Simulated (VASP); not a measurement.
# Bi (Im-3m) in VASP: single point with PBEsol

Aim: the single point of Bi with PBEsol.

All numbers are computed with VASP 6.6.1; they aren't measurements. Logs are shortened: lines on timing, memory, paths and dates and some standing lists are left out, and cuts for length are marked.

**1. The cell of the first run**

It takes space group Im-3m (No. 229, cubic). The conventional cell has a = 3.517 Å, b = 3.517 Å, c = 3.517 Å, α = 90.00°, β = 90.00°, γ = 90.00°. Within 4.0 Å of Bi (site symmetry m-3m) lie 14 Bi at 3.05 to 3.52 Å.

This isn't the form of Bi at room conditions, which is rhombohedral.

**2. Single point, PBEsol**

INCAR

```
SYSTEM = Bi
ALGO     = Normal         ! electronic algorithm
EDIFF    = 1E-6           ! SCF threshold, eV
ENCUT    = 500            ! plane-wave cutoff, eV
GGA      = PS             ! functional
GGA_COMPAT= .False.      
ISIF     = 2              ! what is computed and relaxed
ISMEAR   = 0              ! smearing method
LASPH    = .True.         ! aspherical terms in the spheres
LCHARG   = .False.        ! write CHGCAR
LREAL    = .False.        ! projectors in reciprocal space
LWAVE    = .False.        ! write WAVECAR
NBANDS   = 14             ! bands
NELM     = 120            ! most SCF steps
PREC     = Accurate       ! precision mode
SIGMA    = 0.1            ! smearing width, eV
```

KPOINTS

```
k-points
0
Gamma
  16 16 16
  0 0 0
```

POSCAR

```
Bi
1.0
   -1.7586450237      1.7586450237      1.7586450237
    1.7586450237     -1.7586450237      1.7586450237
    1.7586450237      1.7586450237     -1.7586450237
Bi
1
Direct
    0.0000000000      0.0000000000      0.0000000000
```

Potentials or basis: VASP PAW PBE potentials, release 64 (Bi_d).

On the command line:

```console
$ cat potpaw_PBE.64/Bi_d/POTCAR > POTCAR
$ mpirun -np 1 vasp_std > vasp.out
```

OUTCAR:

```text
SYSTEM = Bi
   EDIFF = 1E-6
   ENCUT = 500
   GGA = PS
   ISIF = 2
   ISMEAR = 0
   LASPH = .True.
   LREAL = .False.
   NELM = 120
   PREC = Accurate

 ion  position               nearest neighbor table
   1  0.000  0.000  0.000-

  LATTYP: Found a body centered cubic cell.
 ALAT       =     3.5172900474

  Lattice vectors:

 A1 = (  -1.7586450237,   1.7586450237,   1.7586450237)
 A2 = (   1.7586450237,  -1.7586450237,   1.7586450237)
 A3 = (   1.7586450237,   1.7586450237,  -1.7586450237)

Analysis of symmetry for initial positions (statically):
=====================================================================
 Subroutine PRICEL returns:
 Original cell was already a primitive cell.

 Routine SETGRP: Setting up the symmetry group for a
 body centered cubic supercell.

 Subroutine GETGRP returns: Found 48 space group operations
 (whereof 48 operations were pure point group operations)
 out of a pool of 48 trial point group operations.

The static configuration has the point symmetry O_h .

Analysis of symmetry for dynamics (positions and initial velocities):
=====================================================================
 Subroutine PRICEL returns:
 Original cell was already a primitive cell.

 Routine SETGRP: Setting up the symmetry group for a
 body centered cubic supercell.

 Subroutine GETGRP returns: Found 48 space group operations
 (whereof 48 operations were pure point group operations)
 out of a pool of 48 trial point group operations.

The dynamic configuration has the point symmetry O_h .

 Subroutine INISYM returns: Found 48 space group operations
 (whereof 48 operations are pure point group operations),
 and found     1 'primitive' translations

----------------------------------------------------------------------------------------

                                     Primitive cell

  volume of cell :      21.7568

  direct lattice vectors                    reciprocal lattice vectors
    -1.758645024  1.758645024  1.758645024     0.000000000  0.284309791  0.284309791
     1.758645024 -1.758645024  1.758645024     0.284309791  0.000000000  0.284309791
     1.758645024  1.758645024 -1.758645024     0.284309791  0.284309791  0.000000000

  length of vectors
     3.046062534  3.046062534  3.046062534     0.402074763  0.402074763  0.402074763

  position of ions in fractional coordinates (direct lattice)
     0.000000000  0.000000000  0.000000000

  ion indices of the primitive-cell ions
   primitive index   ion index
                 1           1

----------------------------------------------------------------------------------------

 KPOINTS: k-points

Automatic generation of k-mesh.
 Grid dimensions read from file:
 generate k-points for:   16   16   16

 Generating k-lattice:

  Cartesian coordinates                     Fractional coordinates (reciprocal lattice)
     0.000000000  0.017769362  0.017769362     0.062500000  0.000000000  0.000000000
     0.017769362  0.000000000  0.017769362     0.000000000  0.062500000  0.000000000
     0.017769362  0.017769362  0.000000000     0.000000000  0.000000000  0.062500000

  Length of vectors
     0.025129673  0.025129673  0.025129673

  Shift w.r.t. Gamma in fractional coordinates (k-lattice)
     0.000000000  0.000000000  0.000000000

 Subroutine IBZKPT returns following result:
 ===========================================

 Found    145 irreducible k-points:

 Following reciprocal coordinates:
            Coordinates               Weight
  0.000000  0.000000  0.000000      1.000000
  0.062500  0.000000  0.000000     12.000000
  0.125000  0.000000  0.000000     12.000000
  0.187500  0.000000  0.000000     12.000000
  0.250000  0.000000  0.000000     12.000000
  0.312500  0.000000  0.000000     12.000000
[... 16 lines left out ...]
  0.187500  0.187500  0.000000     24.000000
  0.250000  0.187500 -0.000000     48.000000
 [... further k-points ...]
   k-points           NKPTS =    145   k-points in BZ     NKDIM =    145   number of bands    NBANDS=     14
   number of dos      NEDOS =    301   number of ions     NIONS =      1
   total plane-waves  NPLWV =  13824
   dimension x,y,z NGX =    24 NGY =   24 NGZ =   24
   dimension x,y,z NGXF=    48 NGYF=   48 NGZF=   48
   ions per type =               1
   NGX,Y,Z   is equivalent  to a cutoff of  13.10, 13.10, 13.10 a.u.
   NGXF,Y,Z  is equivalent  to a cutoff of  26.20, 26.20, 26.20 a.u.
 SYSTEM =  Bi
   PREC   = accura    normal or accurate (medium, high low for compatibility)
   ISTART =      0    job   : 0-new  1-cont  2-samecut
   ICHARG =      2    charge: 1-file 2-atom 10-const
   ISPIN  =      1    spin polarized calculation?
   LNONCOLLINEAR =      F non collinear calculations
   LSORBIT =      F    spin-orbit coupling
   LASPH  =      T    aspherical Exc in radial PAW
   ENCUT  =  500.0 eV  36.75 Ry    6.06 a.u.   5.55  5.55  5.55*2*pi/ulx,y,z
   NELM   =    120;   NELMIN=  2; NELMDL= -5     # of ELM steps
   EDIFF  = 0.1E-05   stopping-criterion for ELM
   LREAL  =      F    real-space projection
   EDIFFG = 0.1E-04   stopping-criterion for IOM
   NSW    =      0    number of steps for IOM
   IBRION =     -1    ionic relax: 0-MD 1-quasi-New 2-CG
   NFREE  =      0    steps in history (QN), initial steepest desc. (CG)
   ISIF   =      2    stress and relaxation
   ISYM   =      2    0-nonsym 1-usesym 2-fastsym
   POTIM  = 0.5000    time-step for ionic-motion
   TEBEG  =    0.0;   TEEND  =   0.0 temperature during run
   PSTRESS=    0.0 pullay stress
   NELECT =      15.0000    total number of electrons
   NUPDOWN=      -1.0000    fix difference up-down
   EMIN   =  10.00;   EMAX   =-10.00  energy-range for DOS
   EFERMI =   0.00;   METHOD = LEGACY
   ISMEAR =     0;   SIGMA  =   0.10  broadening in eV -4-tet -1-fermi 0-gaus
   EFERMI_NEDOS =   21; number of points for ismear=-14 and -15
   IALGO  =     38    algorithm
   IMIX   =      4    mixing-type and parameters
     AMIX     =   0.40;   BMIX     =  1.00
     AMIX_MAG =   1.60;   BMIX_MAG =  1.00
  volume/ion in A,a.u.               =      21.76       146.82
  Fermi-wavevector in a.u.,A,eV,Ry     =   1.446240  2.732998 28.458088  2.091610
  Thomas-Fermi vector in A             =   2.564331
   LORBIT       =      0    0 simple, 1 ext, 2 COOP (PROOUT), +10 PAW based schemes
   GGA     = PS    functional components
   LHFCALC =     F    Hartree Fock is set to
   AEXX    =    0.0000 exact exchange contribution
   IVDW    =     0    specifies the selected vdW correction
   LEPSILON=     F    determine dielectric tensor
   LRPA    =     F    only Hartree local field effects (RPA)
 non-spin polarized calculation
 Gauss-broadening in eV      SIGMA  =   0.10
  energy-cutoff  :      500.00
  volume of cell :       21.76
 maximum number of plane-waves:       586
 NGX is ok and might be reduce to    24

 number of electron      14.9999998 magnetization

 Free energy of the ion-electron system (eV)
  ---------------------------------------------------
  ext. energy  EPLUGINS =         0.00000000
  ---------------------------------------------------
  free energy    TOTEN  =        -3.43971379 eV

  energy without entropy =       -3.43683222  energy(sigma->0) =       -3.43827300

 E-fermi :  13.0159     XC(G=0): -12.2650

 val. band max:       12.9730402358   @ k =   0.1875   0.1875   0.0625
 cond. band min:      13.0493606493   @ k =  -0.2500   0.2500   0.2500
 fundamental gap:      0.0763204136
 Fermi energy:        13.0159023249

 k-point     1 :       0.0000    0.0000    0.0000
  band No.  band energies     occupation
      1     -10.4592      2.00000
      2     -10.4592      2.00000
      3     -10.4592      2.00000
      4     -10.0657      2.00000
      5     -10.0657      2.00000
      6      -3.6585      2.00000
      7      21.3134      0.00000
      8      21.3134      0.00000
      9      21.3134      0.00000
     10      23.3166      0.00000
     11      23.3166      0.00000
     12      23.3166      0.00000
     13      27.5436      0.00000
     14      27.5436      0.00000

 k-point     2 :       0.0625    0.0000    0.0000
  band No.  band energies     occupation
      1     -10.4646      2.00000
      2     -10.4527      2.00000
      3     -10.4361      2.00000
      4     -10.0719      2.00000
      5     -10.0662      2.00000
      6      -3.5527      2.00000
      7      20.1742      0.00000
      8      20.8917      0.00000
      9      21.1025      0.00000
     10      22.9061      0.00000
     11      23.2064      0.00000
     12      23.2781      0.00000
     13      27.6380      0.00000
     14      27.8059      0.00000

 k-point     3 :       0.1250    0.0000    0.0000
  band No.  band energies     occupation
      1     -10.4802      2.00000
      2     -10.4363      2.00000
      3     -10.3698      2.00000
      4     -10.0882      2.00000
      5     -10.0676      2.00000
      6      -3.2341      2.00000
      7      17.8018      0.00000
      8      19.9077      0.00000
      9      20.4845      0.00000
     10      22.3343      0.00000
     11      22.9420      0.00000
     12      23.4288      0.00000
     13      27.6497      0.00000
     14      28.5231      0.00000
[... 324 lines left out ...]
 k-point    23 :       0.1875    0.1875    0.0000
  band No.  band energies     occupation
      1     -10.5140      2.00000
      2     -10.3958      2.00000
      3     -10.1361      2.00000
      4     -10.0999      2.00000
      5     -10.0324      2.00000
      6      -0.7950      2.00000
      7      11.0604      2.00000
      8      13.8114      0.00000
      9      17.4134      0.00000
     10      23.1071      0.00000
     11      23.2343      0.00000
     12      26.3503      0.00000
     13      28.3380      0.00000
     14      29.8645      0.00000

 k-point    24 :       0.2500    0.1875   -0.0000
  band No.  band energies     occupation
      1     -10.5255      2.00000
      2     -10.3778      2.00000
      3     -10.1281      2.00000
      4     -10.1055      2.00000
      5      -9.9752      2.00000
      6       0.2144      2.00000
      7       9.3953      2.00000
      8      12.6208      2.00000
      9      16.8741      0.00000
     10      22.8533      0.00000
     11      23.9639      0.00000
     12      26.7818      0.00000
     13      29.1507      0.00000
     14      29.6263      0.00000

 [... further k-points ...]

------------------------ aborting loop because EDIFF is reached ----------------------------------------

  FORCE on cell =-STRESS in cart. coord.  units (eV):
  Direction    XX          YY          ZZ          XY          YZ          ZX
  --------------------------------------------------------------------------------------
  -------------------------------------------------------------------------------------
  Total        5.5374235      5.5374235      5.5374235      0.0000000      0.0000000     -0.0000000
  in kB      407.7779793    407.7779793    407.7779793      0.0000000      0.0000000     -0.0000000
  external PRESSURE =     407.7779793 kB  Pullay stress =       0.0000000 kB

 VOLUME and BASIS-vectors are now :
 -----------------------------------------------------------------------------
  energy-cutoff  :      500.00
  volume of cell :       21.76
      direct lattice vectors                 reciprocal lattice vectors
    -1.758645024  1.758645024  1.758645024     0.000000000  0.284309791  0.284309791
     1.758645024 -1.758645024  1.758645024     0.284309791  0.000000000  0.284309791
     1.758645024  1.758645024 -1.758645024     0.284309791  0.284309791  0.000000000

 POSITION                                       TOTAL-FORCE (eV/Angst)
 -----------------------------------------------------------------------------------
      0.00000      0.00000      0.00000         0.000000      0.000000      0.000000
 -----------------------------------------------------------------------------------
    total drift:                                0.000000      0.000000     -0.000000

  FREE ENERGIE OF THE ION-ELECTRON SYSTEM (eV)
  ---------------------------------------------------
  free  energy   TOTEN  =        -3.4397137850 eV

  energy  without entropy=       -3.4368322246  energy(sigma->0) =       -3.43827300
```

Wall time 19 s (1 thread of Intel Xeon 8481C, shared host); peak memory 0.16 GiB.

What came out:

- Free energy: -3.4397 eV
- Pressure: 40.8 GPa
- Band gap on the k mesh: zero (an odd number of electrons rules out a gap without spin polarisation)

Caveat: the cell stands under pressure; the PAW data sets were made with another functional, which shifts forces and pressure a little; spin-orbit coupling is left out, which moves the levels of the heavy elements.

The gap in the log of VASP goes by the Fermi energy; the results here count the filled bands.